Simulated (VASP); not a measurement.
HfO2:

```
CELL_PARAMETERS angstrom
0.00000 2.55750 2.55750
2.55750 0.00000 2.55750
2.55750 2.55750 0.00000
ATOMIC_POSITIONS crystal
Hf 0.00000 0.00000 0.00000
O 0.25000 0.25000 0.25000
O 0.75000 0.75000 0.75000
```

```yaml
Program: VASP 6.6.1
Task: relaxation of cell and atoms
Functional: PBE
Potentials_or_basis: VASP PAW PBE potentials, release 64 (Hf_pv, O)
Cutoff: 600 eV
k_mesh: 9 × 9 × 9
Occupations: fermi-dirac, width 0.02 eV
Spin: no spin polarisation
```

At the start: pressure -6.2 GPa; volume 11.15 Å³/atom.

**Question.** Where does the relaxation end?

**Answer.** Over 3 steps the energy falls by 5.7 meV/atom and the volume is 10.87 Å³/atom (-2.6 %); space group Fm-3m (No. 225, to 0.1 Å) before and after.

Step by step:
```csv
step,energy change (eV),largest force (eV/Å),pressure (GPa),volume (Å³)
1,0.0000,0.0000,-6.23,33.46
2,0.0194,0.0000,10.19,31.40
3,-0.0172,0.0000,-0.05,32.60
```

Final structure:
```
Hf O
1.0
     0.00000    2.53546    2.53546
     2.53546    0.00000    2.53546
     2.53546    2.53546    0.00000
Hf O
1 2
Direct
  0.00000 0.00000 0.00000
  0.25000 0.25000 0.25000
  0.75000 0.75000 0.75000
```

Timing: the PBE cell relaxation behind this (3 atoms in its input) needed 74 s on one MPI rank of Intel Xeon (Emerald Rapids). Command: `mpirun -np 1 vasp_std > vasp.out`. The host was shared with other jobs.
